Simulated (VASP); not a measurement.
A run of VASP 6.6.1 is set up as follows.

INCAR

```
SYSTEM = In2Bi
PREC = Accurate
ENCUT = 520
EDIFF = 1E-7
ISMEAR = 1
SIGMA = 0.05
LREAL = .False.
LASPH = .True.
NELM = 60
ALGO = Normal
ISIF = 2
LWAVE = .False.
LCHARG = .False.
GGA = PS
NBANDS = 28
```

KPOINTS

```
Automatic mesh
0
Gamma
  4 4 6
  0 0 0
```

The input POSCAR:

```
In2Bi
1.0
    5.4821700000      0.0000000000      0.0000000000
   -2.7410800000      4.7477000000      0.0000000000
    0.0000000000      0.0000000000      3.3539200000
In Bi
2 1
Direct
    0.0012900000      0.0043900000      0.5025000000
    0.3437200000      0.6705100000      0.0027100000
    0.6645000000      0.3391300000      0.5091207929
```

Potentials or basis: VASP PAW PBE potentials, release 64 (In_d, Bi_d).

Launch:

```console
$ cat potpaw_PBE.64/In_d/POTCAR potpaw_PBE.64/Bi_d/POTCAR > POTCAR
$ mpirun -np 1 vasp_std > vasp.out
```

Task: What does it give for the pressure?

Result: -1.4 GPa.

Task: Estimate the largest force.

Result: 0.125 eV/Å.

Forces on the atoms (eV/Å):
```
In  -0.019  0.017 -0.010
In  -0.102  0.013 -0.002
Bi   0.121 -0.030  0.012
```

Caveat: the PAW data sets were made with another functional, which shifts forces and pressure a little.

A run of the PBEsol single point behind this (3 atoms in its input) took 1.7 min of wall time on one MPI rank of Intel Xeon Platinum 8275CL (Skylake/Cascade Lake). The host was shared with other jobs.
